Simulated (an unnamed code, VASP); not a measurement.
PbS: VASP beside the unnamed code

```
Pb S
1.0
     0.00000    2.90521    2.90521
     2.90521    0.00000    2.90521
     2.90521    2.90521    0.00000
Pb S
1 1
Cartesian
  0.0000 0.0000 0.0000
  2.9052 2.9052 2.9052
```

Alike in both runs: task single point; functional HSE06; k mesh 4 × 4 × 4; occupations fermi-dirac, width 0.05 eV; no spin polarisation.

```csv
,VASP,unnamed code
version,VASP 6.6.1,unnamed code
potentials or method,"VASP PAW PBE potentials, release 64 (Pb_d, S)",unnamed-code PAW
plane-wave cutoff (eV),520,420
valence electrons in the cell,20,20
```

|  | VASP | unnamed code | unnamed code less VASP |
| --- | --- | --- | --- |
| gap on the k mesh at the Fermi level (eV) | 0.51 | 0.50 | -0.007 |
| least direct gap on the mesh (eV) | 0.51 | 0.50 | -0.007 |
| pressure (GPa) | 5.5 | 5.6 | +0.15 |

The functional is the same, so the differences come from potentials, cutoffs and numerics.

The k mesh is coarse, so the values compare programs but aren't converged. Neither program's run includes spin-orbit coupling.

Cost of the runs:

|  | VASP | unnamed code |
| --- | --- | --- |
| wall time | not given | 8.9 s |
| run on | 1 core | 2 threads |
| processor | AMD EPYC 9R45 (Zen 5) | Arm Neoverse V1 |
| launch command | `mpirun -np 1 vasp_std > vasp.out` | `dft run input.yaml --threads 2 --pin off --max-ram 5632MiB --backend cpu --events-out ev --progress --plain --runs-dir out` |

Each time is that of a single run on a shared host, so it is rough. A run may also have computed things that aren't shown. The unnamed code was a development build. These times show the scale of the cost.
